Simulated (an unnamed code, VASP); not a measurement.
**Cu6H: VASP beside the unnamed code**

```
CELL_PARAMETERS angstrom
5.13324 0.00000 0.00000
0.00000 5.13324 0.00000
0.00000 0.00000 21.52891
ATOMIC_POSITIONS crystal
Cu 0.25000 0.25000 0.18580
Cu 0.25000 0.75000 0.18580
Cu 0.75000 0.25000 0.18580
Cu 0.75000 0.75000 0.18580
Cu 0.00000 0.00000 0.26776
Cu 0.00000 0.50000 0.26776
Cu 0.50000 0.00000 0.26776
Cu 0.50000 0.50000 0.26776
Cu 0.25000 0.25000 0.34971
Cu 0.25000 0.75000 0.34971
Cu 0.75000 0.25000 0.34971
Cu 0.75000 0.75000 0.34971
H 0.99188 0.00000 0.40034
H 0.50812 0.00000 0.40034
```

Alike in both runs: task single point; functional PBE; k mesh 5 × 5 × 1; occupations gaussian, width 0.1 eV; no spin polarisation.

```csv
,VASP,unnamed code
version,VASP 6.6.1,unnamed code
potentials or method,"VASP PAW PBE potentials, release 64 (Cu, H)","scalar-relativistic, plane waves, PAW"
plane-wave cutoff (eV),520,420
valence electrons in the cell,134,230
```

|  | VASP | unnamed code | unnamed code less VASP |
| --- | --- | --- | --- |
| gap on the k mesh at the Fermi level (eV) | none | none | - |
| rms of the force components (eV/Å) | 0.394 | 0.391 | -0.0029 |

Atom by atom the forces differ by 0.011 eV/Å (rms over components). A gap of «none» marks a metal or a gap that the smearing closes. The functional is the same, so the differences come from potentials, cutoffs and numerics. VASP's potentials hold 134 valence electrons a cell and the unnamed code's 230, so a difference there can come from the potentials and not from the codes.

Time and hardware:

- unnamed code: 22 s of wall time on 4 threads of an Arm Neoverse V2, started by `dft run input.yaml --threads 4 --pin off --max-ram 12288MiB --backend cpu --events-out ev --progress --plain --runs-dir out`.

Each run was timed once on a host shared with other jobs, which can slow it. A run may also have computed things that aren't shown. The unnamed code was a development build.
